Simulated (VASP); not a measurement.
# BSbH2 in VASP: a series of runs

Runs on BSbH2. Level: PBE+D3(BJ). Tasks: single point.

All numbers are computed with VASP 6.6.1; they aren't measurements. Logs are shortened: lines on timing, memory, paths and dates and some standing lists are left out, and cuts for length are marked.

**1. The cell of the first run**

The cell holds a slab with vacuum, 4 atoms: a = 3.582 Å, b = 3.582 Å, c = 32.000 Å, α = 90.00°, β = 90.00°, γ = 120.00°.

**2. Single point, PBE+D3(BJ) (biaxial strain -0.040, then relaxed in part)**

Contents of INCAR:

```
ALGO = Normal
DIPOL = 0.5 0.5 0.496
EDIFF = 1E-6
ENCUT = 420
GGA = PE
GGA_COMPAT = False
IDIPOL = 3
ISIF = 2
ISMEAR = 0
IVDW = 12
LASPH = True
LCHARG = False
LDIPOL = True
LREAL = False
LWAVE = False
NBANDS = 13
NELM = 120
NELMDL = -8
PREC = Accurate
SIGMA = 0.02
```

Contents of KPOINTS:

```
k-points
0
Gamma
  9 9 1
```

Contents of POSCAR:

```
BSbH2
1.0
    3.5823657329      0.0000000000      0.0000000000
   -1.7911828664      3.1024197303      0.0000000000
    0.0000000000      0.0000000000     32.0000000000
B Sb H
1 1 2
Direct
    0.3333333333      0.6666666667      0.5103900618
    0.6666666667      0.3333333333      0.4889870531
    0.3333333333      0.6666666667      0.5480459047
    0.6666666667      0.3333333333      0.4353894805
```

Potentials or basis: VASP PAW PBE potentials, release 64 (B, Sb, H).

Started as:

```
> cat potpaw_PBE.64/B/POTCAR potpaw_PBE.64/Sb/POTCAR potpaw_PBE.64/H/POTCAR > POTCAR
> mpirun -np 1 vasp_std > vasp.out
```

OUTCAR:

```text
EDIFF = 1E-6
   ENCUT = 420
   GGA = PE
   ISIF = 2
   ISMEAR = 0
   IVDW = 12
   LASPH = True
   LREAL = False
   NELM = 120
   NELMDL = -8
   PREC = Accurate
 IVDW          = 12

 ion  position               nearest neighbor table
   1  0.333  0.667  0.510-   3 1.20   2 2.18   2 2.18   2 2.18
   2  0.667  0.333  0.489-   4 1.72   1 2.18   1 2.18   1 2.18
   3  0.333  0.667  0.548-   1 1.20
   4  0.667  0.333  0.435-   2 1.72

  LATTYP: Found a hexagonal cell.
 ALAT       =     3.5823657329
 C/A-ratio  =     8.9326446226

  Lattice vectors:

 A1 = (   3.5823657329,   0.0000000000,   0.0000000000)
 A2 = (  -1.7911828664,   3.1024197303,   0.0000000000)
 A3 = (   0.0000000000,   0.0000000000,  32.0000000000)

Analysis of symmetry for initial positions (statically):
=====================================================================
 Subroutine PRICEL returns:
 Original cell was already a primitive cell.

 Routine SETGRP: Setting up the symmetry group for a
 hexagonal supercell.

 Subroutine GETGRP returns: Found  6 space group operations
 (whereof  6 operations were pure point group operations)
 out of a pool of 24 trial point group operations.

The static configuration has the point symmetry C_3v.

Analysis of symmetry for dynamics (positions and initial velocities):
=====================================================================
 Subroutine PRICEL returns:
 Original cell was already a primitive cell.

 Routine SETGRP: Setting up the symmetry group for a
 hexagonal supercell.

 Subroutine GETGRP returns: Found  6 space group operations
 (whereof  6 operations were pure point group operations)
 out of a pool of 24 trial point group operations.

The dynamic configuration has the point symmetry C_3v.

 Subroutine INISYM returns: Found  6 space group operations
 (whereof  6 operations are pure point group operations),
 and found     1 'primitive' translations

----------------------------------------------------------------------------------------

                                     Primitive cell

  volume of cell :     355.6481

  direct lattice vectors                    reciprocal lattice vectors
     3.582365733  0.000000000  0.000000000     0.279145144  0.161164524  0.000000000
    -1.791182866  3.102419730  0.000000000     0.000000000  0.322329049  0.000000000
     0.000000000  0.000000000 32.000000000     0.000000000  0.000000000  0.031250000

  length of vectors
     3.582365733  3.582365733 32.000000000     0.322329049  0.322329049  0.031250000

  position of ions in fractional coordinates (direct lattice)
     0.333333333  0.666666667  0.510390062
     0.666666667  0.333333333  0.488987053
     0.333333333  0.666666667  0.548045905
     0.666666667  0.333333333  0.435389480

  ion indices of the primitive-cell ions
   primitive index   ion index
                 1           1
                 2           2
                 3           3
                 4           4

----------------------------------------------------------------------------------------

 KPOINTS: k-points

Automatic generation of k-mesh.
 Grid dimensions read from file:
 generate k-points for:    9    9    1

 Generating k-lattice:

  Cartesian coordinates                     Fractional coordinates (reciprocal lattice)
     0.031016127  0.017907169  0.000000000     0.111111111  0.000000000  0.000000000
     0.000000000  0.035814339  0.000000000     0.000000000  0.111111111  0.000000000
     0.000000000  0.000000000  0.031250000     0.000000000  0.000000000  1.000000000

  Length of vectors
     0.035814339  0.035814339  0.031250000

  Shift w.r.t. Gamma in fractional coordinates (k-lattice)
     0.000000000  0.000000000  0.000000000

 Subroutine IBZKPT returns following result:
 ===========================================

 Found     12 irreducible k-points:

 Following reciprocal coordinates:
            Coordinates               Weight
  0.000000  0.000000  0.000000      1.000000
  0.111111  0.000000  0.000000      6.000000
  0.222222  0.000000  0.000000      6.000000
  0.333333  0.000000  0.000000      6.000000
  0.444444  0.000000  0.000000      6.000000
  0.111111  0.111111  0.000000      6.000000
  0.222222  0.111111  0.000000     12.000000
  0.333333  0.111111  0.000000     12.000000
  0.444444  0.111111  0.000000      6.000000
  0.222222  0.222222  0.000000      6.000000
  0.333333  0.222222  0.000000     12.000000
  0.333333  0.333333  0.000000      2.000000
   k-points           NKPTS =     12   k-points in BZ     NKDIM =     12   number of bands    NBANDS=     13
   number of dos      NEDOS =    301   number of ions     NIONS =      4
   total plane-waves  NPLWV = 124416
   dimension x,y,z NGX =    24 NGY =   24 NGZ =  216
   dimension x,y,z NGXF=    48 NGYF=   48 NGZF=  432
   ions per type =               1   1   2
   NGX,Y,Z   is equivalent  to a cutoff of  11.14, 11.14, 11.22 a.u.
   NGXF,Y,Z  is equivalent  to a cutoff of  22.28, 22.28, 22.44 a.u.
 SYSTEM =  unknown system
   PREC   = accura    normal or accurate (medium, high low for compatibility)
   ISTART =      0    job   : 0-new  1-cont  2-samecut
   ICHARG =      2    charge: 1-file 2-atom 10-const
   ISPIN  =      1    spin polarized calculation?
   LNONCOLLINEAR =      F non collinear calculations
   LSORBIT =      F    spin-orbit coupling
   LASPH  =      T    aspherical Exc in radial PAW
   ENCUT  =  420.0 eV  30.87 Ry    5.56 a.u.   5.99  5.99 53.47*2*pi/ulx,y,z
   NELM   =    120;   NELMIN=  2; NELMDL= -8     # of ELM steps
   EDIFF  = 0.1E-05   stopping-criterion for ELM
   LREAL  =      F    real-space projection
   EDIFFG = 0.1E-04   stopping-criterion for IOM
   NSW    =      0    number of steps for IOM
   IBRION =     -1    ionic relax: 0-MD 1-quasi-New 2-CG
   NFREE  =      0    steps in history (QN), initial steepest desc. (CG)
   ISIF   =      2    stress and relaxation
   ISYM   =      2    0-nonsym 1-usesym 2-fastsym
   POTIM  = 0.5000    time-step for ionic-motion
   TEBEG  =    0.0;   TEEND  =   0.0 temperature during run
   PSTRESS=    0.0 pullay stress
   NELECT =      10.0000    total number of electrons
   NUPDOWN=      -1.0000    fix difference up-down
   EMIN   =  10.00;   EMAX   =-10.00  energy-range for DOS
   EFERMI =   0.00;   METHOD = LEGACY
   ISMEAR =     0;   SIGMA  =   0.02  broadening in eV -4-tet -1-fermi 0-gaus
   EFERMI_NEDOS =   21; number of points for ismear=-14 and -15
   IALGO  =     38    algorithm
   IMIX   =      4    mixing-type and parameters
     AMIX     =   0.40;   BMIX     =  1.00
     AMIX_MAG =   1.60;   BMIX_MAG =  1.00
  volume/ion in A,a.u.               =      88.91       600.01
  Fermi-wavevector in a.u.,A,eV,Ry     =   0.497815  0.940734  3.371793  0.247820
  Thomas-Fermi vector in A             =   1.504485
   LORBIT       =      0    0 simple, 1 ext, 2 COOP (PROOUT), +10 PAW based schemes
   GGA     = PE    functional components
   LHFCALC =     F    Hartree Fock is set to
   AEXX    =    0.0000 exact exchange contribution
   IVDW    =    12    specifies the selected vdW correction
   LEPSILON=     F    determine dielectric tensor
   LRPA    =     F    only Hartree local field effects (RPA)
 non-spin polarized calculation
 Gauss-broadening in eV      SIGMA  =   0.02
  energy-cutoff  :      420.00
  volume of cell :      355.65
 maximum number of plane-waves:      7020
 NGX is ok and might be reduce to    24
   NGX = 11   NGY = 11   NGZ =107

 number of electron      10.0000000 magnetization

 dipolmoment           0.000000      0.000000      0.030399 electrons x Angstroem

 Free energy of the ion-electron system (eV)
  ---------------------------------------------------
  ext. energy  EPLUGINS =         0.00000000
  ---------------------------------------------------
  free energy    TOTEN  =       -16.73203416 eV

  energy without entropy =      -16.73203416  energy(sigma->0) =      -16.73203416

 E-fermi :  -3.0341     XC(G=0):  -1.6565

 val. band max:       -3.1426069999   @ k =   0.0000   0.0000   0.0000
 cond. band min:      -0.4023957767   @ k =   0.4444   0.0000   0.0000
 fundamental gap:      2.7402112232
 Fermi energy:        -3.0341268710

 k-point     1 :       0.0000    0.0000    0.0000
  band No.  band energies     occupation
      1     -15.7291      2.00000
      2     -10.1358      2.00000
      3      -6.2582      2.00000
      4      -3.1426      2.00000
      5      -3.1426      2.00000
      6      -0.0974      0.00000
      7       0.2769      0.00000
      8       0.9227      0.00000
      9       1.1408      0.00000
     10       1.4968      0.00000
     11       1.7242      0.00000
     12       1.7242      0.00000
     13       1.8432      0.00000

 k-point     2 :       0.1111    0.0000    0.0000
  band No.  band energies     occupation
      1     -15.5600      2.00000
      2     -10.0415      2.00000
      3      -6.2517      2.00000
      4      -4.2970      2.00000
      5      -3.5190      2.00000
      6       0.0777      0.00000
      7       0.6412      0.00000
      8       1.0767      0.00000
      9       1.3060      0.00000
     10       1.6607      0.00000
     11       1.7982      0.00000
     12       2.0675      0.00000
     13       2.2772      0.00000

 k-point     3 :       0.2222    0.0000    0.0000
  band No.  band energies     occupation
      1     -15.0610      2.00000
      2      -9.8308      2.00000
      3      -6.4446      2.00000
      4      -6.0274      2.00000
      5      -4.2498      2.00000
      6      -0.0496      0.00000
      7       0.5888      0.00000
      8       1.5268      0.00000
      9       1.8464      0.00000
     10       2.1704      0.00000
     11       2.4382      0.00000
     12       2.6019      0.00000
     13       2.9759      0.00000

 k-point     4 :       0.3333    0.0000    0.0000
  band No.  band energies     occupation
      1     -14.2736      2.00000
      2      -9.9185      2.00000
      3      -7.6839      2.00000
      4      -6.3082      2.00000
      5      -4.8812      2.00000
      6      -0.3887      0.00000
      7       0.6894      0.00000
      8       1.7858      0.00000
      9       2.3558      0.00000
     10       2.8095      0.00000
     11       3.1311      0.00000
     12       3.3333      0.00000
     13       3.7794      0.00000

 k-point     5 :       0.4444    0.0000    0.0000
  band No.  band energies     occupation
      1     -13.4033      2.00000
      2     -10.7630      2.00000
      3      -7.8917      2.00000
      4      -6.5245      2.00000
      5      -5.2280      2.00000
      6      -0.4024      0.00000
      7       0.3539      0.00000
      8       1.5186      0.00000
      9       3.3563      0.00000
     10       4.0640      0.00000
     11       4.1214      0.00000
     12       4.3086      0.00000
     13       4.6219      0.00000
[... 65 lines left out ...]
 k-point    10 :       0.2222    0.2222    0.0000
  band No.  band energies     occupation
      1     -13.8245      2.00000
      2     -10.0487      2.00000
      3      -7.4636      2.00000
      4      -6.8663      2.00000
      5      -6.0847      2.00000
      6       0.5957      0.00000
      7       1.0326      0.00000
      8       2.3555      0.00000
      9       2.9979      0.00000
     10       3.2529      0.00000
     11       3.4789      0.00000
     12       3.6348      0.00000
     13       3.8405      0.00000

 k-point    11 :       0.3333    0.2222    0.0000
  band No.  band energies     occupation
      1     -13.0092      2.00000
      2     -10.7411      2.00000
      3      -7.6474      2.00000
      4      -7.1029      2.00000
      5      -6.5068      2.00000
      6       0.5131      0.00000
      7       1.0608      0.00000
      8       2.3860      0.00000
      9       2.9911      0.00000
     10       4.0501      0.00000
     11       4.5578      0.00000
     12       4.8315      0.00000
     13       5.0400      0.00000

 k-point    12 :       0.3333    0.3333    0.0000
  band No.  band energies     occupation
      1     -12.6115      2.00000
      2     -10.9800      2.00000
      3      -7.8649      2.00000
      4      -7.1439      2.00000
      5      -6.7599      2.00000
      6       0.6665      0.00000
      7       0.9310      0.00000
      8       2.1919      0.00000
      9       4.1528      0.00000
     10       4.4764      0.00000
     11       5.0783      0.00000
     12       5.5288      0.00000
     13       5.5622      0.00000

------------------------ aborting loop because EDIFF is reached ----------------------------------------

 vacuum level on the upper side and lower side of the slab       (xc-potential included)         0.236        -0.249

 Edisp (eV)   -0.41966

 E8    (eV) :    -0.1746

  FORCE on cell =-STRESS in cart. coord.  units (eV):
  Direction    XX          YY          ZZ          XY          YZ          ZX
  --------------------------------------------------------------------------------------
  -------------------------------------------------------------------------------------
  Total       2.97659     2.97659     0.13052     0.00000     0.00000     0.00000
  in kB      13.40941    13.40941     0.58799     0.00000     0.00000     0.00000
  external pressure =        9.14 kB  Pullay stress =        0.00 kB

 VOLUME and BASIS-vectors are now :
 -----------------------------------------------------------------------------
  energy-cutoff  :      420.00
  volume of cell :      355.65
      direct lattice vectors                 reciprocal lattice vectors
     3.582365733  0.000000000  0.000000000     0.279145144  0.161164524  0.000000000
    -1.791182866  3.102419730  0.000000000     0.000000000  0.322329049  0.000000000
     0.000000000  0.000000000 32.000000000     0.000000000  0.000000000  0.031250000

 POSITION                                       TOTAL-FORCE (eV/Angst)
 -----------------------------------------------------------------------------------
     -0.00000      2.06828     16.33248         0.000000     -0.000000      0.038890
      1.79118      1.03414     15.64759         0.000000      0.000000      0.071993
     -0.00000      2.06828     17.53747        -0.000000     -0.000000      0.001645
      1.79118      1.03414     13.93246        -0.000000      0.000000     -0.112528
 -----------------------------------------------------------------------------------
    total drift:                                0.000000     -0.000000     -0.000231

  FREE ENERGIE OF THE ION-ELECTRON SYSTEM (eV)
  ---------------------------------------------------
  free  energy   TOTEN  =       -17.1516905519 eV

  energy  without entropy=      -17.1516905519  energy(sigma->0) =      -17.15169055

 vacuum level on the upper side and lower side of the slab         1.489         0.994
```

Wall time 47 s (1 thread of Intel Xeon 6975P-C (Granite Rapids), shared host); peak memory 0.35 GiB.

What came out:

```
Free energy                : -17.1517 eV
Largest force              : 0.113 eV/Å
Band gap on the k mesh     : 2.74 eV, indirect (least direct gap 3.05 eV)
Dispersion energy per atom : -0.105 eV
```

Forces in eV/Å, atoms in the order of the input:
```
B    0.000  0.000  0.039
Sb   0.000  0.000  0.072
H    0.000  0.000  0.002
H    0.000  0.000 -0.113
```

Caveat: the cell differs from its parent crystal (biaxial strain -0.040, then relaxed in part); spin-orbit coupling is left out, which moves the levels of the heavy elements.

**3. Single point, PBE+D3(BJ) (biaxial strain -0.020, then relaxed in part)**

Contents of INCAR:

```
PREC = Accurate
ENCUT = 420
EDIFF = 1E-6
ISMEAR = 0
SIGMA = 0.02
LREAL = False
LASPH = True
NELM = 120
ALGO = Normal
ISIF = 2
LWAVE = False
LCHARG = False
LDIPOL = True
IDIPOL = 3
DIPOL = 0.5 0.5 0.496
GGA = PE
IVDW = 12
NBANDS = 13
GGA_COMPAT = False
NELMDL = -8
```

Contents of KPOINTS:

```
regular mesh
0
Gamma
  9 9 1
```

Contents of POSCAR:

```
BSbH2
1.0
    3.6569983523      0.0000000000      0.0000000000
   -1.8284991762      3.1670534747      0.0000000000
    0.0000000000      0.0000000000     32.0000000000
B Sb H
1 1 2
Direct
    0.3333333333      0.6666666667      0.5099670709
    0.6666666667      0.3333333333      0.4893902816
    0.3333333333      0.6666666667      0.5476674099
    0.6666666667      0.3333333333      0.4357877377
```

Potentials or basis: VASP PAW PBE potentials, release 64 (B, Sb, H).

Started as:

```
> cat potpaw_PBE.64/B/POTCAR potpaw_PBE.64/Sb/POTCAR potpaw_PBE.64/H/POTCAR > POTCAR
> mpirun -np 1 vasp_std > vasp.out
```

It took 46 s on 1 thread of Intel Xeon 6975P-C (Granite Rapids), shared host; peak memory 0.35 GiB.

The run converged. Its results:

```
Free energy                : -17.2450 eV
Largest force              : 0.112 eV/Å
Band gap on the k mesh     : 2.76 eV, indirect (least direct gap 3.00 eV)
Dispersion energy per atom : -0.101 eV
```

Forces on the atoms (eV/Å):
```
B    0.000  0.000  0.027
Sb   0.000  0.000  0.082
H    0.000  0.000  0.003
H    0.000  0.000 -0.112
```

Levels at points of the mesh, in eV from the valence-band top:
```tsv
k point	band 3	band 4	band 5	band 6	band 7	band 8
(0.00, 0.00, 0.00)	-2.79	0.00	0.00	3.00	3.47	4.26
```

Caveat: the cell differs from its parent crystal (biaxial strain -0.020, then relaxed in part); spin-orbit coupling is left out, which moves the levels of the heavy elements.

**4. Single point, PBE+D3(BJ)**

This run uses another cell than the first one, of 96.48 Å³/atom, 1.085 times its volume.

Contents of INCAR:

```
PREC = Accurate
ENCUT = 420
EDIFF = 1E-6
ISMEAR = 0
SIGMA = 0.02
LREAL = F
LASPH = T
NELM = 120
ALGO = Normal
ISIF = 2
LWAVE = F
LCHARG = F
LDIPOL = T
IDIPOL = 3
DIPOL = 0.5 0.5 0.496
GGA = PE
IVDW = 12
NBANDS = 13
GGA_COMPAT = F
NELMDL = -8
```

Contents of KPOINTS:

```
Automatic mesh
0
Gamma
  9 9 1
```

Contents of POSCAR:

```
BSbH2
1.0
    3.7316309718      0.0000000000      0.0000000000
   -1.8658154859      3.2316872191      0.0000000000
    0.0000000000      0.0000000000     32.0000000000
B Sb H
1 1 2
Direct
    0.3333333333      0.6666666667      0.5096137039
    0.6666666667      0.3333333333      0.4897426182
    0.3333333333      0.6666666667      0.5473319649
    0.6666666667      0.3333333333      0.4361242131
```

Started as:

```
> cat potpaw_PBE.64/B/POTCAR potpaw_PBE.64/Sb/POTCAR potpaw_PBE.64/H/POTCAR > POTCAR
> mpirun -np 1 vasp_std > vasp.out
```

Run time: 64 s. Hardware: 1 thread of Intel Xeon 6975P-C (Granite Rapids), shared host; peak memory 0.44 GiB.

Results (log left out):

```
Free energy                : -17.2775 eV
Largest force              : 0.104 eV/Å
Band gap on the k mesh     : 2.69 eV, direct
Dispersion energy per atom : -0.097 eV
```

Forces in eV/Å, atoms in the order of the input:
```
B    0.000  0.000  0.011
Sb   0.000  0.000  0.081
H    0.000  0.000  0.012
H    0.000  0.000 -0.104
```

Levels at points of the mesh, in eV from the valence-band top:
| k point | band 2 | band 3 | band 4 | band 5 | band 6 | band 7 | band 8 | band 9 |
| --- | --- | --- | --- | --- | --- | --- | --- | --- |
| (0.00, 0.00, 0.00) | -6.38 | -2.53 | 0.00 | 0.00 | 2.69 | 3.71 | 4.41 | 4.71 |

Caveat: spin-orbit coupling is left out, which moves the levels of the heavy elements.

(Part 1 of 2 ends here.)
